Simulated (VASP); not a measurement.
Wanted: the native input for a VASP 6.6.1 run.

* Task: single point
* Functional: LDA
* Potentials or basis: VASP PAW LDA potentials, release 64 (C, O, H)
* Cutoff: 520 eV
* k mesh: 1 × 1 × 1
* Occupations: gaussian, width 0.005 eV
* Spin: no spin polarisation
* Dipole correction: no
* Further INCAR settings: ALGO = Normal; EDIFF = 1e-06; NBANDS = 16; NELMDL = -8

The structure of COH4 lies in POSCAR:

```
H4CO
1.0
   12.6210574607      0.0000000000      0.0000000000
    0.0000000000     13.1210574607      0.0000000000
    0.0000000000      0.0000000000     13.6210574607
C O H
1 1 4
Direct
    0.5288365100      0.4980447100      0.4925407400
    0.4158333100      0.5014663300      0.4916967500
    0.5526546200      0.4488219500      0.4313534600
    0.5645961500      0.5738448700      0.4812823400
    0.5603404900      0.4650634600      0.5610563000
    0.3930950100      0.5444851300      0.5455750300
```

These files were run (other wordings do the same):

INCAR

```
PREC = Accurate
ENCUT = 520
EDIFF = 1E-6
ISMEAR = 0
SIGMA = 0.005
LREAL = False
LASPH = True
NELM = 120
ALGO = Normal
ISIF = 2
LWAVE = False
LCHARG = False
GGA = CA
NBANDS = 16
GGA_COMPAT = False
NELMDL = -8
```

KPOINTS

```
Automatic mesh
0
Gamma
  1 1 1
```

Potentials or basis: VASP PAW LDA potentials, release 64 (C, O, H).

The run is started by

```bash
$ cat potpaw_LDA.64/C/POTCAR potpaw_LDA.64/O/POTCAR potpaw_LDA.64/H/POTCAR > POTCAR
$ mpirun -np 1 vasp_gam > vasp.out
```

It gave:

```
Largest force                   : 0.621 eV/Å
Gap between the frontier levels : 5.66 eV
```

It took 2.6 min on 1 thread of Intel Xeon 8481C, on a shared host, peak memory 1.1 GiB.
